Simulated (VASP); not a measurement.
# PbS (Fm-3m) in VASP: notebook

PbS is run at these levels: r2SCAN, PBEsol+D4; tasks: single point.

All numbers are computed with VASP 6.6.1; they aren't measurements. Logs are shortened: lines on timing, memory, paths and dates and some standing lists are left out, and cuts for length are marked.

**1. The cell of the first run**

Symmetry: Fm-3m, No. 225, cubic system. The conventional cell has a = 5.931 Å, b = 5.931 Å, c = 5.931 Å, α = 90.00°, β = 90.00°, γ = 90.00°. Pb (site symmetry m-3m) has 6 S at 2.97 Å within 3.9 Å. Within 3.9 Å of S (site symmetry m-3m) lie 6 Pb at 2.97 Å.

**2. Single point, r2SCAN**

POSCAR reads:

```
PbS
1.0
    0.0000000000      2.9657500000      2.9657500000
    2.9657500000      0.0000000000      2.9657500000
    2.9657500000      2.9657500000      0.0000000000
Pb S
1 1
Direct
    0.0000000000      0.0000000000      0.0000000000
    0.5000000000      0.5000000000      0.5000000000
```

INCAR.step1 reads:

```
SYSTEM = PbS
PREC     = Accurate       ! precision mode
ENCUT    = 520            ! plane-wave cutoff, eV
ISMEAR   = 0              ! smearing method
SIGMA    = 0.01           ! smearing width, eV
LREAL    = .FALSE.        ! projectors in reciprocal space
LASPH    = .TRUE.         ! aspherical terms in the spheres
NELM     = 80             ! most SCF steps
NBANDS   = 17             ! bands
GGA      = PE             ! functional
ALGO     = Normal         ! electronic algorithm
EDIFF    = 1E-4           ! SCF threshold, eV
LWAVE    = .TRUE.         ! write WAVECAR
LCHARG   = .FALSE.        ! write CHGCAR
```

INCAR.step2 reads:

```
SYSTEM = PbS
PREC     = Accurate       ! precision mode
ENCUT    = 520            ! plane-wave cutoff, eV
EDIFF    = 1E-7           ! SCF threshold, eV
ISMEAR   = 0              ! smearing method
SIGMA    = 0.01           ! smearing width, eV
LREAL    = .FALSE.        ! projectors in reciprocal space
LASPH    = .TRUE.         ! aspherical terms in the spheres
NELM     = 80             ! most SCF steps
ALGO     = Normal         ! electronic algorithm
ISIF     = 2              ! what is computed and relaxed
LWAVE    = .FALSE.        ! write WAVECAR
LCHARG   = .TRUE.         ! write CHGCAR
METAGGA  = R2SCAN         ! meta-GGA
LMIXTAU  = .TRUE.       
LELF     = .TRUE.         ! ELF
LVHAR    = .TRUE.       
NBANDS   = 17             ! bands
ISTART   = 1
```

KPOINTS reads:

```
Automatic mesh
0
G
  8 8 8
  0 0 0
```

Potentials or basis: VASP PAW PBE potentials, release 64 (Pb_d, S).

Started as:

```sh
$ cat potpaw_PBE.64/Pb_d/POTCAR potpaw_PBE.64/S/POTCAR > POTCAR
$ cp INCAR.step1 INCAR
$ mpirun -np 1 vasp_std > vasp.out
$ cp INCAR.step2 INCAR
$ mpirun -np 1 vasp_std > vasp.out
```

OUTCAR:

```text
SYSTEM = PbS
   PREC = Accurate
   ENCUT = 520
   EDIFF = 1E-7
   ISMEAR = 0
   LREAL = .FALSE.
   LASPH = .TRUE.
   NELM = 80
   ISIF = 2
   METAGGA = R2SCAN
   ISTART = 1

 ion  position               nearest neighbor table
   1  0.000  0.000  0.000-   2 2.97   2 2.97   2 2.97   2 2.97   2 2.97   2 2.97
   2  0.500  0.500  0.500-   1 2.97   1 2.97   1 2.97   1 2.97   1 2.97   1 2.97

  LATTYP: Found a face centered cubic cell.
 ALAT       =     5.9315000000

  Lattice vectors:

 A1 = (   0.0000000000,   2.9657500000,   2.9657500000)
 A2 = (   2.9657500000,   0.0000000000,   2.9657500000)
 A3 = (   2.9657500000,   2.9657500000,   0.0000000000)

Analysis of symmetry for initial positions (statically):
=====================================================================
 Subroutine PRICEL returns:
 Original cell was already a primitive cell.

 Routine SETGRP: Setting up the symmetry group for a
 face centered cubic supercell.

 Subroutine GETGRP returns: Found 48 space group operations
 (whereof 48 operations were pure point group operations)
 out of a pool of 48 trial point group operations.

The static configuration has the point symmetry O_h .

Analysis of symmetry for dynamics (positions and initial velocities):
=====================================================================
 Subroutine PRICEL returns:
 Original cell was already a primitive cell.

 Routine SETGRP: Setting up the symmetry group for a
 face centered cubic supercell.

 Subroutine GETGRP returns: Found 48 space group operations
 (whereof 48 operations were pure point group operations)
 out of a pool of 48 trial point group operations.

The dynamic configuration has the point symmetry O_h .

 Subroutine INISYM returns: Found 48 space group operations
 (whereof 48 operations are pure point group operations),
 and found     1 'primitive' translations

----------------------------------------------------------------------------------------

                                     Primitive cell

  volume of cell :      52.1715

  direct lattice vectors                    reciprocal lattice vectors
     0.000000000  2.965750000  2.965750000    -0.168591419  0.168591419  0.168591419
     2.965750000  0.000000000  2.965750000     0.168591419 -0.168591419  0.168591419
     2.965750000  2.965750000  0.000000000     0.168591419  0.168591419 -0.168591419

  length of vectors
     4.194203873  4.194203873  4.194203873     0.292008903  0.292008903  0.292008903

  position of ions in fractional coordinates (direct lattice)
     0.000000000  0.000000000  0.000000000
     0.500000000  0.500000000  0.500000000

  ion indices of the primitive-cell ions
   primitive index   ion index
                 1           1
                 2           2

----------------------------------------------------------------------------------------

 KPOINTS: Automatic mesh

Automatic generation of k-mesh.
 Grid dimensions read from file:
 generate k-points for:    8    8    8

 Generating k-lattice:

  Cartesian coordinates                     Fractional coordinates (reciprocal lattice)
    -0.021073927  0.021073927  0.021073927     0.125000000  0.000000000  0.000000000
     0.021073927 -0.021073927  0.021073927     0.000000000  0.125000000  0.000000000
     0.021073927  0.021073927 -0.021073927     0.000000000  0.000000000  0.125000000

  Length of vectors
     0.036501113  0.036501113  0.036501113

  Shift w.r.t. Gamma in fractional coordinates (k-lattice)
     0.000000000  0.000000000  0.000000000

 Subroutine IBZKPT returns following result:
 ===========================================

 Found     29 irreducible k-points:

 Following reciprocal coordinates:
            Coordinates               Weight
  0.000000  0.000000  0.000000      1.000000
  0.125000  0.000000  0.000000      8.000000
  0.250000  0.000000  0.000000      8.000000
  0.375000  0.000000  0.000000      8.000000
  0.500000  0.000000  0.000000      4.000000
  0.125000  0.125000  0.000000      6.000000
[... 16 lines left out ...]
  0.500000  0.250000  0.125000     48.000000
 -0.375000  0.250000  0.125000     24.000000
 [... further k-points ...]
   k-points           NKPTS =     29   k-points in BZ     NKDIM =     29   number of bands    NBANDS=     17
   number of dos      NEDOS =    301   number of ions     NIONS =      2
   total plane-waves  NPLWV =  32768
   dimension x,y,z NGX =    32 NGY =   32 NGZ =   32
   dimension x,y,z NGXF=    64 NGYF=   64 NGZF=   64
   ions per type =               1   1
   NGX,Y,Z   is equivalent  to a cutoff of  12.68, 12.68, 12.68 a.u.
   NGXF,Y,Z  is equivalent  to a cutoff of  25.37, 25.37, 25.37 a.u.
 SYSTEM =  PbS
   PREC   = accura    normal or accurate (medium, high low for compatibility)
   ISTART =      1    job   : 0-new  1-cont  2-samecut
   ICHARG =      0    charge: 1-file 2-atom 10-const
   ISPIN  =      1    spin polarized calculation?
   LNONCOLLINEAR =      F non collinear calculations
   LSORBIT =      F    spin-orbit coupling
   LASPH  =      T    aspherical Exc in radial PAW
   ENCUT  =  520.0 eV  38.22 Ry    6.18 a.u.   7.80  7.80  7.80*2*pi/ulx,y,z
   NELM   =     80;   NELMIN=  2; NELMDL=  0     # of ELM steps
   EDIFF  = 0.1E-06   stopping-criterion for ELM
   LREAL  =      F    real-space projection
   EDIFFG = 0.1E-05   stopping-criterion for IOM
   NSW    =      0    number of steps for IOM
   IBRION =     -1    ionic relax: 0-MD 1-quasi-New 2-CG
   NFREE  =      0    steps in history (QN), initial steepest desc. (CG)
   ISIF   =      2    stress and relaxation
   ISYM   =      2    0-nonsym 1-usesym 2-fastsym
   POTIM  = 0.5000    time-step for ionic-motion
   TEBEG  =    0.0;   TEEND  =   0.0 temperature during run
   PSTRESS=    0.0 pullay stress
   NELECT =      20.0000    total number of electrons
   NUPDOWN=      -1.0000    fix difference up-down
   EMIN   =  10.00;   EMAX   =-10.00  energy-range for DOS
   EFERMI =   0.00;   METHOD = LEGACY
   ISMEAR =     0;   SIGMA  =   0.01  broadening in eV -4-tet -1-fermi 0-gaus
   EFERMI_NEDOS =   21; number of points for ismear=-14 and -15
   IALGO  =     38    algorithm
   IMIX   =      4    mixing-type and parameters
     AMIX     =   0.40;   BMIX     =  1.00
     AMIX_MAG =   1.60;   BMIX_MAG =  1.00
  volume/ion in A,a.u.               =      26.09       176.04
  Fermi-wavevector in a.u.,A,eV,Ry     =   1.189251  2.247359 19.242973  1.414319
  Thomas-Fermi vector in A             =   2.325363
   LORBIT       =      0    0 simple, 1 ext, 2 COOP (PROOUT), +10 PAW based schemes
   METAGGA = R2SCAN    functional components
   LHFCALC =     F    Hartree Fock is set to
   AEXX    =    0.0000 exact exchange contribution
   IVDW    =     0    specifies the selected vdW correction
   LEPSILON=     F    determine dielectric tensor
   LRPA    =     F    only Hartree local field effects (RPA)
 non-spin polarized calculation
 Gauss-broadening in eV      SIGMA  =   0.01
  energy-cutoff  :      520.00
  volume of cell :       52.17
 maximum number of plane-waves:      1424
   NGX = 15   NGY = 15   NGZ = 15

 number of electron      19.9999998 magnetization

 Free energy of the ion-electron system (eV)
  ---------------------------------------------------
  ext. energy  EPLUGINS =         0.00000000
  ---------------------------------------------------
  free energy    TOTEN  =       -65.60728748 eV

  energy without entropy =      -65.60728748  energy(sigma->0) =      -65.60728748

 E-fermi :   5.8203     XC(G=0): -10.2553

 val. band max:        5.7100153589   @ k =   0.5000   0.0000   0.0000
 cond. band min:       6.3309674547   @ k =   0.5000   0.0000   0.0000
 fundamental gap:      0.6209520958
 Fermi energy:         5.8203215748

 k-point     1 :       0.0000    0.0000    0.0000
  band No.  band energies     occupation
      1     -11.7496      2.00000
      2     -11.7496      2.00000
      3     -11.7496      2.00000
      4     -11.7338      2.00000
      5     -11.7338      2.00000
      6      -8.5133      2.00000
[... 9 lines left out ...]
     16      12.8383      0.00000
     17      14.7653      0.00000

 k-point     2 :       0.1250    0.0000    0.0000
  band No.  band energies     occupation
      1     -11.7489      2.00000
      2     -11.7469      2.00000
      3     -11.7469      2.00000
      4     -11.7347      2.00000
      5     -11.7347      2.00000
      6      -8.3774      2.00000
[... 9 lines left out ...]
     16      13.2209      0.00000
     17      16.0294      0.00000

 k-point     3 :       0.2500    0.0000    0.0000
  band No.  band energies     occupation
      1     -11.7543      2.00000
      2     -11.7543      2.00000
      3     -11.7475      2.00000
      4     -11.7229      2.00000
      5     -11.7229      2.00000
      6      -8.0013      2.00000
[... 9 lines left out ...]
     16      14.1012      0.00000
     17      18.1561      0.00000

 k-point     4 :       0.3750    0.0000    0.0000
  band No.  band energies     occupation
      1     -11.7653      2.00000
      2     -11.7653      2.00000
      3     -11.7467      2.00000
      4     -11.7074      2.00000
      5     -11.7074      2.00000
      6      -7.5179      2.00000
[... 9 lines left out ...]
     16      15.3665      0.00000
     17      18.0702      0.00000
[... 343 lines left out ...]
      1     -11.7881      2.00000
      2     -11.7531      2.00000
      3     -11.7409      2.00000
      4     -11.7206      2.00000
      5     -11.7116      2.00000
      6      -7.6714      2.00000
[... 9 lines left out ...]
     16      16.1185      0.00000
     17      16.4050      0.00000

 k-point    23 :       0.5000    0.2500    0.1250
  band No.  band energies     occupation
      1     -11.8054      2.00000
      2     -11.7494      2.00000
      3     -11.7428      2.00000
      4     -11.7158      2.00000
      5     -11.7045      2.00000
      6      -7.2382      2.00000
[... 9 lines left out ...]
     16      16.5048      0.00000
     17      17.6014      0.00000

 k-point    24 :      -0.3750    0.2500    0.1250
  band No.  band energies     occupation
      1     -11.8118      2.00000
      2     -11.7528      2.00000
      3     -11.7341      2.00000
      4     -11.7209      2.00000
      5     -11.6997      2.00000
      6      -7.0214      2.00000
[... 9 lines left out ...]
     16      17.1371      0.00000
     17      17.5139      0.00000

 [... further k-points ...]

------------------------ aborting loop because EDIFF is reached ----------------------------------------

  FORCE on cell =-STRESS in cart. coord.  units (eV):
  Direction    XX          YY          ZZ          XY          YZ          ZX
  --------------------------------------------------------------------------------------
  -------------------------------------------------------------------------------------
  Total        0.4210744      0.4210744      0.4210744      0.0000000      0.0000000      0.0000000
  in kB       12.9311094     12.9311094     12.9311094      0.0000000      0.0000000      0.0000000
  external PRESSURE =      12.9311094 kB  Pullay stress =       0.0000000 kB

 VOLUME and BASIS-vectors are now :
 -----------------------------------------------------------------------------
  energy-cutoff  :      520.00
  volume of cell :       52.17
      direct lattice vectors                 reciprocal lattice vectors
     0.000000000  2.965750000  2.965750000    -0.168591419  0.168591419  0.168591419
     2.965750000  0.000000000  2.965750000     0.168591419 -0.168591419  0.168591419
     2.965750000  2.965750000  0.000000000     0.168591419  0.168591419 -0.168591419

 POSITION                                       TOTAL-FORCE (eV/Angst)
 -----------------------------------------------------------------------------------
      0.00000      0.00000      0.00000        -0.000000      0.000000      0.000000
      2.96575      2.96575      2.96575         0.000000     -0.000000     -0.000000
 -----------------------------------------------------------------------------------
    total drift:                                0.000000     -0.000000     -0.000000

  FREE ENERGIE OF THE ION-ELECTRON SYSTEM (eV)
  ---------------------------------------------------
  free  energy   TOTEN  =       -65.6072874757 eV

  energy  without entropy=      -65.6072874757  energy(sigma->0) =      -65.60728748
```

Run time: 38 s. Hardware: 1 thread of Intel Xeon 6975P-C (Granite Rapids), shared host; peak memory 0.19 GiB.

Results:

```
Free energy            : -65.6073 eV
Pressure               : 1.3 GPa
Band gap on the k mesh : 0.62 eV
```

Caveat: the PAW data sets were made with another functional, which shifts forces and pressure a little; spin-orbit coupling is left out, which moves the levels of the heavy elements.

**3. Single point, PBEsol+D4, collinear spin**

This run uses another cell than the first one, of 25.17 Å³/atom.

INCAR reads:

```
PREC = Accurate
ENCUT = 520
EDIFF = 1E-6
ISMEAR = 0
SIGMA = 0.01
LREAL = False
LASPH = True
NELM = 150
ALGO = Normal
ISIF = 2
LWAVE = False
LCHARG = False
ISPIN = 2
MAGMOM = 0.5 0
LORBIT = 11
GGA = PS
IVDW = 13
NBANDS = 21
```

KPOINTS reads:

```
Automatic mesh
0
Gamma
  8 8 8
```

POSCAR reads:

```
PbS
1.0
    0.0000000000      2.9304931718      2.9304931718
    2.9304931718      0.0000000000      2.9304931718
    2.9304931718      2.9304931718      0.0000000000
Pb S
1 1
Direct
    0.0000000000      0.0000000000      0.0000000000
    0.5000000000      0.5000000000      0.5000000000
```

Potentials or basis: VASP PAW PBE potentials, release 64 (Pb_d, S).

Started as:

```sh
$ cat potpaw_PBE.64/Pb_d/POTCAR potpaw_PBE.64/S/POTCAR > POTCAR
$ mpirun -np 1 vasp_std > vasp.out
```

OUTCAR:

```text
PREC = Accurate
   ENCUT = 520
   EDIFF = 1E-6
   ISMEAR = 0
   LREAL = False
   LASPH = True
   NELM = 150
   ISIF = 2
   ISPIN = 2
   LORBIT = 11
   GGA = PS
   IVDW = 13

 ion  position               nearest neighbor table
   1  0.000  0.000  0.000-   2 2.93   2 2.93   2 2.93   2 2.93   2 2.93   2 2.93
   2  0.500  0.500  0.500-   1 2.93   1 2.93   1 2.93   1 2.93   1 2.93   1 2.93

  LATTYP: Found a face centered cubic cell.
 ALAT       =     5.8609863436

  Lattice vectors:

 A1 = (   0.0000000000,   2.9304931718,   2.9304931718)
 A2 = (   2.9304931718,   0.0000000000,   2.9304931718)
[... 1372 lines left out ...]

 VOLUME and BASIS-vectors are now :
 -----------------------------------------------------------------------------
  energy-cutoff  :      520.00
  volume of cell :       50.33
      direct lattice vectors                 reciprocal lattice vectors
     0.000000000  2.930493172  2.930493172    -0.170619746  0.170619746  0.170619746
     2.930493172  0.000000000  2.930493172     0.170619746 -0.170619746  0.170619746
     2.930493172  2.930493172  0.000000000     0.170619746  0.170619746 -0.170619746

 POSITION                                       TOTAL-FORCE (eV/Angst)
 -----------------------------------------------------------------------------------
      0.00000      0.00000      0.00000         0.000000     -0.000000     -0.000000
      2.93049      2.93049      2.93049        -0.000000      0.000000      0.000000
 -----------------------------------------------------------------------------------
    total drift:                                0.000000     -0.000000     -0.000000

  FREE ENERGIE OF THE ION-ELECTRON SYSTEM (eV)
  ---------------------------------------------------
  free  energy   TOTEN  =        -9.9056304856 eV

  energy  without entropy=       -9.9056304856  energy(sigma->0) =       -9.90563049

 total charge

# of ion       s       p       d       tot
------------------------------------------
    1        1.474   0.534   9.847  11.855
    2        1.347   2.319   0.000   3.665
--------------------------------------------------
tot          2.821   2.852   9.847  15.521

 magnetization (x)

# of ion       s       p       d       tot
------------------------------------------
    1        0.000   0.000   0.000   0.000
    2        0.000   0.000   0.000   0.000
--------------------------------------------------
tot          0.000   0.000   0.000   0.000
```

OSZICAR:

```text
N       E                     dE             d eps       ncg     rms          rms(c)
DAV:   1     0.170876317672E+03    0.17088E+03   -0.89705E+03  2449   0.981E+02
DAV:   2     0.416904248853E+01   -0.16671E+03   -0.15705E+03  2596   0.299E+02
DAV:   3    -0.939294870671E+01   -0.13562E+02   -0.13414E+02  2963   0.850E+01
DAV:   4    -0.979165390781E+01   -0.39871E+00   -0.39820E+00  2998   0.143E+01
DAV:   5    -0.980537961297E+01   -0.13726E-01   -0.13725E-01  3375   0.280E+00    0.510E+00
DAV:   6    -0.945533364664E+01    0.35005E+00   -0.83674E-01  3928   0.616E+00    0.325E+00
DAV:   7    -0.945351669062E+01    0.18170E-02   -0.10645E-01  2979   0.154E+00    0.180E+00
DAV:   8    -0.945392366112E+01   -0.40697E-03   -0.77630E-03  2821   0.647E-01    0.739E-01
DAV:   9    -0.945306429058E+01    0.85937E-03   -0.18826E-03  2896   0.316E-01    0.162E-01
DAV:  10    -0.945279142186E+01    0.27287E-03   -0.23564E-04  3240   0.141E-01    0.724E-02
DAV:  11    -0.945279325880E+01   -0.18369E-05   -0.88355E-05  3081   0.874E-02    0.320E-02
DAV:  12    -0.945277634302E+01    0.16916E-04   -0.29723E-05  2989   0.502E-02    0.878E-03
DAV:  13    -0.945277518545E+01    0.11576E-05   -0.26355E-06  3115   0.134E-02    0.240E-03
DAV:  14    -0.945277528315E+01   -0.97705E-07   -0.83144E-08  1676   0.258E-03
   1 F= -.99056305E+01 E0= -.99056305E+01  d E =-.306194E-17  mag=     0.0000
```

Wall time 22 s (1 thread of Intel Xeon 6975P-C (Granite Rapids), shared host); peak memory 0.22 GiB.

What came out:

| Item | Value |
| --- | --- |
| Free energy | -9.9056 eV |
| Pressure | 0.0 GPa |
| Band gap on the k mesh | 0.11 eV |
| Net moment | 0.00 μB per cell |
| Valence electrons inside the program's atomic spheres | Pb 11.86; S 3.67 |
| Dispersion energy per atom | -0.226 eV |

Caveat: the PAW data sets were made with another functional, which shifts forces and pressure a little; spin-orbit coupling is left out, which moves the levels of the heavy elements.
